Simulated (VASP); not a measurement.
# Ge8S7 (a cell with a defect) in VASP: notebook

Ge8S7 (a cell with a defect) is run at these levels: PBE; tasks: single point.

Everything below comes from runs of VASP 6.6.1. Logs are shortened: lines on timing, memory, paths and dates and some standing lists are left out, and cuts for length are marked.

### 1 The cell of the first run

The cell holds a defect, 15 atoms: a = 5.767 Å, b = 5.767 Å, c = 10.781 Å, α = 90.00°, β = 90.00°, γ = 101.01°.

### 2 Single point, PBE

INCAR

```
ALGO = Normal
EDIFF = 1E-6
ENCUT = 410
GGA = PE
GGA_COMPAT = F
ISIF = 2
ISMEAR = 0
LASPH = T
LCHARG = F
LREAL = F
LWAVE = F
NBANDS = 90
NELECT = 152.0
NELM = 120
PREC = Accurate
SIGMA = 0.05
```

KPOINTS

```
k-points
0
Gamma
  4 4 2
```

POSCAR

```
Ge8S7
1.0
    0.0000000000      3.6678294523      4.4504162726
    0.0000000000      3.6678294523     -4.4504162726
  -10.7805122337      0.0000000000      0.0000000000
Ge S
8 7
Direct
    0.2059102470      0.0440896540      0.8705238486
    0.6898195796      0.5601804707      0.8691016528
    0.8556488733      0.9495991859      0.1211115921
    0.3004008645      0.3943511771      0.1211115921
    0.6746401463      0.0487645361      0.6262869383
    0.2012354702      0.5753597988      0.6262869383
    0.2566586387      0.9933414116      0.4415386669
    0.8117130087      0.4382870417      0.3706783976
    0.8840962376      0.3659038127      0.1480543749
    0.6263519615      0.1199970810      0.8450672661
    0.1300028129      0.6236480959      0.8450672661
    0.3779494856      0.3792471170      0.3362743737
    0.8707527970      0.8720504285      0.3362743737
    0.6288929194      0.6211071309      0.6465574037
    0.1096470047      0.1403528963      0.6431830742
```

Potentials or basis: VASP PAW PBE potentials, release 64 (Ge_d, S).

On the command line:

```sh
$ cat potpaw_PBE.64/Ge_d/POTCAR potpaw_PBE.64/S/POTCAR > POTCAR
$ mpirun -np 1 vasp_std > vasp.out
```

OUTCAR:

```text
EDIFF = 1E-6
   ENCUT = 410
   GGA = PE
   ISIF = 2
   ISMEAR = 0
   LASPH = T
   LREAL = F
   NELECT = 152.0
   NELM = 120
   PREC = Accurate

 ion  position               nearest neighbor table
   1  0.206  0.044  0.871-  11 2.40  10 2.40  15 2.60
   2  0.690  0.560  0.869-  14 2.46  11 2.51  10 2.51
   3  0.856  0.950  0.121-  13 2.37   9 2.39
   4  0.300  0.394  0.121-  12 2.37   9 2.39
   5  0.675  0.049  0.626-  10 2.42  14 2.44  15 2.47
   6  0.201  0.575  0.626-  11 2.42  14 2.44  15 2.47
   7  0.257  0.993  0.442-  12 2.48  13 2.48  15 2.54
   8  0.812  0.438  0.371-   9 2.48  13 2.49  12 2.49
   9  0.884  0.366  0.148-   3 2.39   4 2.39   8 2.48
  10  0.626  0.120  0.845-   1 2.40   5 2.42   2 2.51
  11  0.130  0.624  0.845-   1 2.40   6 2.42   2 2.51
  12  0.378  0.379  0.336-   4 2.37   7 2.48   8 2.49
  13  0.871  0.872  0.336-   3 2.37   7 2.48   8 2.49
  14  0.629  0.621  0.647-   5 2.44   6 2.44   2 2.46
  15  0.110  0.140  0.643-   5 2.47   6 2.47   7 2.54   1 2.60

  LATTYP: Found a base centered orthorhombic cell.
 ALAT       =     7.3356589046
 B/A-ratio  =     1.2133651061
 C/A-ratio  =     1.4696038044

  Lattice vectors:

 A1 = (   0.0000000000,   3.6678294523,   4.4504162726)
 A2 = (   0.0000000000,   3.6678294523,  -4.4504162726)
 A3 = ( -10.7805122337,   0.0000000000,   0.0000000000)

Analysis of symmetry for initial positions (statically):
=====================================================================
 Subroutine PRICEL returns:
 Original cell was already a primitive cell.

 Routine SETGRP: Setting up the symmetry group for a
 base centered orthorhombic supercell.

 Subroutine GETGRP returns: Found  2 space group operations
 (whereof  1 operations were pure point group operations)
 out of a pool of  8 trial point group operations.

The static configuration has the point symmetry C_1 .
 The point group associated with its full space group is C_1h.

Analysis of symmetry for dynamics (positions and initial velocities):
=====================================================================
 Subroutine PRICEL returns:
 Original cell was already a primitive cell.

 Routine SETGRP: Setting up the symmetry group for a
 base centered orthorhombic supercell.

 Subroutine GETGRP returns: Found  2 space group operations
 (whereof  1 operations were pure point group operations)
 out of a pool of  8 trial point group operations.

The dynamic configuration has the point symmetry C_1 .
 The point group associated with its full space group is C_1h.

 Subroutine INISYM returns: Found  2 space group operations
 (whereof  1 operations are pure point group operations),
 and found     1 'primitive' translations

----------------------------------------------------------------------------------------

                                     Primitive cell

  volume of cell :     351.9485

  direct lattice vectors                    reciprocal lattice vectors
     0.000000000  3.667829452  4.450416273     0.000000000  0.136320406  0.112349041
     0.000000000  3.667829452 -4.450416273     0.000000000  0.136320406 -0.112349041
   -10.780512234  0.000000000  0.000000000    -0.092759971  0.000000000  0.000000000

  length of vectors
     5.767077066  5.767077066 10.780512234     0.176650956  0.176650956  0.092759971

  position of ions in fractional coordinates (direct lattice)
     0.205910247  0.044089654  0.870523849
     0.689819580  0.560180471  0.869101653
     0.855648873  0.949599186  0.121111592
     0.300400864  0.394351177  0.121111592
     0.674640146  0.048764536  0.626286938
     0.201235470  0.575359799  0.626286938
     0.256658639  0.993341412  0.441538667
     0.811713009  0.438287042  0.370678398
     0.884096238  0.365903813  0.148054375
     0.626351961  0.119997081  0.845067266
     0.130002813  0.623648096  0.845067266
     0.377949486  0.379247117  0.336274374
     0.870752797  0.872050429  0.336274374
[... 33 lines left out ...]
     0.000000000  0.034080101 -0.028087260    -0.000000000  0.250000000  0.000000000
    -0.046379985  0.000000000  0.000000000     0.000000000  0.000000000  0.500000000

  Length of vectors
     0.044162739  0.044162739  0.046379985

  Shift w.r.t. Gamma in fractional coordinates (k-lattice)
     0.000000000  0.000000000  0.000000000

 Subroutine IBZKPT returns following result:
 ===========================================

 Found     14 irreducible k-points:

 Following reciprocal coordinates:
            Coordinates               Weight
  0.000000  0.000000  0.000000      1.000000
  0.250000 -0.000000  0.000000      4.000000
  0.500000 -0.000000  0.000000      2.000000
  0.250000  0.250000  0.000000      2.000000
  0.500000  0.250000  0.000000      4.000000
 -0.250000  0.250000  0.000000      2.000000
  0.500000  0.500000  0.000000      1.000000
  0.000000  0.000000  0.500000      1.000000
  0.250000 -0.000000  0.500000      4.000000
  0.500000 -0.000000  0.500000      2.000000
  0.250000  0.250000  0.500000      2.000000
  0.500000  0.250000  0.500000      4.000000
 -0.250000  0.250000  0.500000      2.000000
  0.500000  0.500000  0.500000      1.000000
   k-points           NKPTS =     14   k-points in BZ     NKDIM =     14   number of bands    NBANDS=     90
   number of dos      NEDOS =    301   number of ions     NIONS =     15
   total plane-waves  NPLWV = 115200
   dimension x,y,z NGX =    40 NGY =   40 NGZ =   72
   dimension x,y,z NGXF=    80 NGYF=   80 NGZF=  144
   ions per type =               8   7
   NGX,Y,Z   is equivalent  to a cutoff of  11.53, 11.53, 11.10 a.u.
   NGXF,Y,Z  is equivalent  to a cutoff of  23.06, 23.06, 22.21 a.u.
 SYSTEM =  unknown system
   PREC   = accura    normal or accurate (medium, high low for compatibility)
   ISTART =      0    job   : 0-new  1-cont  2-samecut
   ICHARG =      2    charge: 1-file 2-atom 10-const
   ISPIN  =      1    spin polarized calculation?
   LNONCOLLINEAR =      F non collinear calculations
   LSORBIT =      F    spin-orbit coupling
   LASPH  =      T    aspherical Exc in radial PAW
   ENCUT  =  410.0 eV  30.13 Ry    5.49 a.u.   9.52  9.52 17.80*2*pi/ulx,y,z
   NELM   =    120;   NELMIN=  2; NELMDL= -5     # of ELM steps
   EDIFF  = 0.1E-05   stopping-criterion for ELM
   LREAL  =      F    real-space projection
   EDIFFG = 0.1E-04   stopping-criterion for IOM
   NSW    =      0    number of steps for IOM
   IBRION =     -1    ionic relax: 0-MD 1-quasi-New 2-CG
   NFREE  =      0    steps in history (QN), initial steepest desc. (CG)
   ISIF   =      2    stress and relaxation
   ISYM   =      2    0-nonsym 1-usesym 2-fastsym
   POTIM  = 0.5000    time-step for ionic-motion
   TEBEG  =    0.0;   TEEND  =   0.0 temperature during run
   PSTRESS=    0.0 pullay stress
   NELECT =     152.0000    total number of electrons
   NUPDOWN=      -1.0000    fix difference up-down
   EMIN   =  10.00;   EMAX   =-10.00  energy-range for DOS
   EFERMI =   0.00;   METHOD = LEGACY
   ISMEAR =     0;   SIGMA  =   0.05  broadening in eV -4-tet -1-fermi 0-gaus
   EFERMI_NEDOS =   21; number of points for ismear=-14 and -15
   IALGO  =     38    algorithm
   IMIX   =      4    mixing-type and parameters
     AMIX     =   0.40;   BMIX     =  1.00
     AMIX_MAG =   1.60;   BMIX_MAG =  1.00
  volume/ion in A,a.u.               =      23.46       158.34
  Fermi-wavevector in a.u.,A,eV,Ry     =   1.237456  2.338452 20.834553  1.531296
  Thomas-Fermi vector in A             =   2.372022
   LORBIT       =      0    0 simple, 1 ext, 2 COOP (PROOUT), +10 PAW based schemes
   GGA     = PE    functional components
   LHFCALC =     F    Hartree Fock is set to
   AEXX    =    0.0000 exact exchange contribution
   IVDW    =     0    specifies the selected vdW correction
   LEPSILON=     F    determine dielectric tensor
   LRPA    =     F    only Hartree local field effects (RPA)
 non-spin polarized calculation
 Gauss-broadening in eV      SIGMA  =   0.05
  energy-cutoff  :      410.00
  volume of cell :      351.95
 maximum number of plane-waves:      6660
 NGX is ok and might be reduce to    40

 number of electron     151.9999966 magnetization

 Free energy of the ion-electron system (eV)
  ---------------------------------------------------
  ext. energy  EPLUGINS =         0.00000000
  ---------------------------------------------------
  free energy    TOTEN  =       -75.50658700 eV

  energy without entropy =      -75.50658700  energy(sigma->0) =      -75.50658700

 E-fermi :   3.7093     XC(G=0):  -9.2710

 val. band max:        3.4701397394   @ k =   0.5000   0.5000   0.0000
 cond. band min:       3.9494390010   @ k =   0.5000   0.5000   0.0000
 fundamental gap:      0.4792992616
 Fermi energy:         3.7092796238

 k-point     1 :       0.0000    0.0000    0.0000
  band No.  band energies     occupation
      1     -20.9459      2.00000
      2     -20.9367      2.00000
      3     -20.9253      2.00000
      4     -20.9106      2.00000
      5     -20.8836      2.00000
      6     -20.8830      2.00000
[... 1263 lines left out ...]
     87       6.6131      0.00000
     88       6.7055      0.00000
 [bands above 88 left out]

------------------------ aborting loop because EDIFF is reached ----------------------------------------

  FORCE on cell =-STRESS in cart. coord.  units (eV):
  Direction    XX          YY          ZZ          XY          YZ          ZX
  --------------------------------------------------------------------------------------
  -------------------------------------------------------------------------------------
  Total      -20.6279487    -18.0070126    -17.7817503      0.0000000      0.0000000      0.5740081
  in kB      -93.9047290    -81.9734266    -80.9479638      0.0000000      0.0000000      2.6130604
  external PRESSURE =     -85.6087065 kB  Pullay stress =       0.0000000 kB

 VOLUME and BASIS-vectors are now :
 -----------------------------------------------------------------------------
  energy-cutoff  :      410.00
  volume of cell :      351.95
      direct lattice vectors                 reciprocal lattice vectors
     0.000000000  3.667829452  4.450416273     0.000000000  0.136320406  0.112349041
     0.000000000  3.667829452 -4.450416273     0.000000000  0.136320406 -0.112349041
   -10.780512234  0.000000000  0.000000000    -0.092759971  0.000000000  0.000000000

 POSITION                                       TOTAL-FORCE (eV/Angst)
 -----------------------------------------------------------------------------------
     -9.38469      0.91696      0.72017        -0.001777     -0.000000     -0.001520
     -9.36936      4.58479      0.57695         0.017433     -0.000000     -0.006584
     -1.30565      6.62134     -0.41812        -0.012640      0.007405     -0.002885
     -1.30565      2.54823     -0.41812        -0.012640     -0.007405     -0.002885
     -6.75169      2.65333      2.78541         0.014758     -0.006857     -0.012440
     -6.75169      2.84842     -1.66501         0.014758      0.006857     -0.012440
     -4.76001      4.58479     -3.27855        -0.009444     -0.000000      0.009162
     -3.99610      4.58479      1.66190         0.006676     -0.000000      0.014348
     -1.59610      4.58479      2.30617         0.012429     -0.000000      0.004195
     -9.11026      2.73748      2.25349        -0.005801     -0.008079      0.006679
     -9.11026      2.76426     -2.19693        -0.005801      0.008079      0.006679
     -3.62521      2.77727     -0.00577         0.003901     -0.004987     -0.010730
     -3.62521      6.39231     -0.00578         0.003901      0.004987     -0.010730
     -6.97022      4.58479      0.03465        -0.019778     -0.000000      0.006042
     -6.93384      0.91696     -0.13665        -0.005974     -0.000000      0.013111
 -----------------------------------------------------------------------------------
    total drift:                                0.011630     -0.002461     -0.000048

  FREE ENERGIE OF THE ION-ELECTRON SYSTEM (eV)
  ---------------------------------------------------
  free  energy   TOTEN  =       -75.5065870000 eV

  energy  without entropy=      -75.5065870000  energy(sigma->0) =      -75.50658700
```

It took 7.4 min on 1 thread of Oxide Virtual Turin-like, shared host; peak memory 0.43 GiB.

Results:

* Free energy: -75.5066 eV
* Largest force: 0.021 eV/Å

Forces in eV/Å, atoms in the order of the input:
```
Ge  -0.002  0.000 -0.002
Ge   0.017  0.000 -0.007
Ge  -0.013  0.007 -0.003
Ge  -0.013 -0.007 -0.003
Ge   0.015 -0.007 -0.012
Ge   0.015  0.007 -0.012
Ge  -0.009  0.000  0.009
Ge   0.007  0.000  0.014
S    0.012  0.000  0.004
S   -0.006 -0.008  0.007
S   -0.006  0.008  0.007
S    0.004 -0.005 -0.011
S    0.004  0.005 -0.011
S   -0.020  0.000  0.006
S   -0.006  0.000  0.013
```

Caveat: the cell carries a net charge on a neutralising background, which shifts energy and pressure; the cell is charged against a uniform background, so pressure and absolute levels hang on convention.

### 3 Single point, PBE

INCAR

```
SYSTEM = Ge8S7
PREC = Accurate
ENCUT = 410
EDIFF = 1E-6
ISMEAR = 0
SIGMA = 0.05
LREAL = .False.
LASPH = .True.
NELM = 120
ALGO = Normal
ISIF = 2
LWAVE = .False.
LCHARG = .False.
GGA = PE
NBANDS = 90
NELECT = 152.0
GGA_COMPAT = .False.
```

KPOINTS

```
Automatic mesh
0
Gamma
  4 4 2
  0 0 0
```

POSCAR

```
Ge8S7
1.0
    0.0000000000      3.6678294523      4.4504162726
    0.0000000000      3.6678294523     -4.4504162726
  -10.7805122337      0.0000000000      0.0000000000
Ge S
8 7
Direct
    0.2012332575      0.0753654811      0.8737151627
    0.6746344945      0.5487667182      0.8737151627
    0.8117110390      0.9382890860      0.1293172319
    0.2566611701      0.4933388055      0.0584635485
    0.6898191899      0.0601807857      0.6309006337
    0.2059070415      0.5440929342      0.6294740781
    0.3004029004      0.8943462167      0.3788874695
    0.8556537790      0.4495969319      0.3788874695
    0.8707534110      0.3720483766      0.1637245951
    0.6288905075      0.1211094682      0.8534453466
    0.1096472820      0.6403526937      0.8568180064
    0.3779515990     -0.1207534353      0.1637245951
    0.8840998854      0.8659002396      0.3519404197
    0.6263485418      0.6199943047      0.6549342783
    0.1300056710      0.1236514339      0.6549342783
```

Potentials or basis: VASP PAW PBE potentials, release 64 (Ge_d, S).

On the command line:

```sh
$ cat potpaw_PBE.64/Ge_d/POTCAR potpaw_PBE.64/S/POTCAR > POTCAR
$ mpirun -np 1 vasp_std > vasp.out
```

Run time: 9.2 min. Hardware: 1 thread of Oxide Virtual Turin-like, shared host; peak memory 0.42 GiB.

It converged, with:

```yaml
Free_energy: -75.5066 eV
Largest_force: 0.021 eV/Å
```

Forces in eV/Å, atoms in the order of the input:
```
Ge  -0.015  0.007 -0.012
Ge  -0.015 -0.007 -0.012
Ge  -0.007  0.000  0.014
Ge   0.010  0.000  0.009
Ge  -0.017  0.000 -0.007
Ge   0.002  0.000 -0.001
Ge   0.013 -0.007 -0.003
Ge   0.013  0.007 -0.003
S   -0.004  0.005 -0.011
S    0.020  0.000  0.006
S    0.006  0.000  0.013
S   -0.004 -0.005 -0.011
S   -0.013  0.000  0.004
S    0.006 -0.008  0.007
S    0.006  0.008  0.007
```

Levels at points of the mesh, in eV from the Fermi level:
```
           k point  band 74  band 75  band 76  band 77  band 78  band 79
(0.00, 0.00, 0.00)    -1.10    -0.85    -0.37     0.53     1.57     2.14
(0.50, 0.00, 0.00)    -0.82    -0.68    -0.55     0.66     1.21     1.72
(0.50, 0.50, 0.00)    -0.97    -0.65    -0.24     0.24     1.42     1.48
(0.00, 0.00, 0.50)    -1.31    -0.72    -0.48     0.57     2.18     2.33
(0.50, 0.00, 0.50)    -0.87    -0.75    -0.46     0.77     1.34     2.14
(0.50, 0.50, 0.50)    -0.94    -0.52    -0.27     0.30     1.39     1.74
```

Caveat: the cell carries a net charge on a neutralising background, which shifts energy and pressure; the cell is charged against a uniform background, so pressure and absolute levels hang on convention.
